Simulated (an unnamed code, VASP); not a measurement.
**One calculation of In5GaP6, two programs**

INCAR

```
  ALGO = Normal
  EDIFF = 1E-7
  EDIFFG = -0.01
  ENCUT = 500
  GGA = PE
  GGA_COMPAT = False
  IBRION = 2
  ISIF = 3
  ISMEAR = 0
  KPAR = 4
  LASPH = True
  LCHARG = False
  LREAL = False
  LWAVE = False
  NELM = 120
  NELMIN = 4
  NSW = 100
  PREC = Accurate
  SIGMA = 0.1
```

The input KPOINTS:

```
k-points
0
Gamma
  10 10 4
```

Contents of POSCAR:

```
In5GaP6
1.0
    3.9175816390      0.0000000000      0.0000000000
    0.0000000000      3.9175816390      0.0000000000
    0.0000000000      0.0000000000     16.1676741140
In Ga P
5 1 6
Direct
    0.0000000000      0.0000000000      0.6694530374
    0.5000000000      0.5000000000      0.8382303870
    0.5000000000      0.5000000000      0.1617696130
    0.0000000000      0.0000000000      0.3305469626
    0.5000000000      0.5000000000      0.5000000000
    0.0000000000      0.0000000000      0.0000000000
    0.0000000000      0.0000000000      0.8486247644
    0.5000000000      0.5000000000      0.0000000000
    0.0000000000      0.0000000000      0.1513752356
    0.5000000000      0.5000000000      0.3284854639
    0.0000000000      0.0000000000      0.5000000000
    0.5000000000      0.5000000000      0.6715145361
```

Input for the unnamed code:

```yaml
crystal:
  lattice:
    - [3.917581639, 0.0, 0.0]
    - [0.0, 3.917581639, 0.0]
    - [0.0, 0.0, 16.167674114]
  atoms:
    - { symbol: In, position: [0.0, 0.0, 0.6694530374] }
    - { symbol: In, position: [0.5, 0.5, 0.838230387] }
    - { symbol: In, position: [0.5, 0.5, 0.161769613] }
    - { symbol: In, position: [0.0, 0.0, 0.3305469626] }
    - { symbol: In, position: [0.5, 0.5, 0.5] }
    - { symbol: Ga, position: [0.0, 0.0, 0.0] }
    - { symbol: P, position: [0.0, 0.0, 0.8486247644] }
    - { symbol: P, position: [0.5, 0.5, 0.0] }
    - { symbol: P, position: [0.0, 0.0, 0.1513752356] }
    - { symbol: P, position: [0.5, 0.5, 0.3284854639] }
    - { symbol: P, position: [0.0, 0.0, 0.5] }
    - { symbol: P, position: [0.5, 0.5, 0.6715145361] }
basis:
  ecutwfc: 420
kpoints:
  mp_grid: { grid: [10, 10, 4] }
hamiltonian:
  xc: pbe
scf:
  occupations: { method: gaussian, width: 0.1 }
output:
  forces: true
  stress: true
  eigenvalues: true
relax:
  adjacent_minimum: "off"
  f_tol: 0.01
  max_steps: 80
  cell: { stress_tol: 0.05 }
```

Alike in both runs: task relaxation of cell and atoms; functional PBE; k mesh 10 × 10 × 4; occupations gaussian, width 0.1 eV; no spin polarisation.

```csv
,VASP,unnamed code
version,VASP 6.6.1,unnamed code
potentials or method,"VASP PAW PBE potentials, release 64 (In_d, Ga_d, P)","scalar-relativistic, plane waves, PAW"
plane-wave cutoff (eV),500,420
valence electrons in the cell,108,108
```

|  | VASP | unnamed code | unnamed code less VASP |
| --- | --- | --- | --- |
| gap on the k mesh at the Fermi level, each at its own relaxed structure (eV) | none | none | - |
| relaxed volume (Å³/atom) | 20.69 | 20.68 | -0.008 |
| relaxed length of the cell vector where the two differ most in proportion (Å) | 16.474 | 16.464 | -0.0096 |

A gap of «none» marks a metal or a gap that the smearing closes.

How long it took:

- unnamed code: 246 s of wall time on 1 thread of an Intel Xeon 6975P-C (Granite Rapids), started by `dft run input.yaml --threads 1 --pin off --max-ram 2560MiB --backend cpu --events-out ev --progress --plain --runs-dir out`.

Each run was timed once on a shared host, so it is rough. The unnamed code's time covers its whole relaxation, of 7 steps. The unnamed code was a development build.
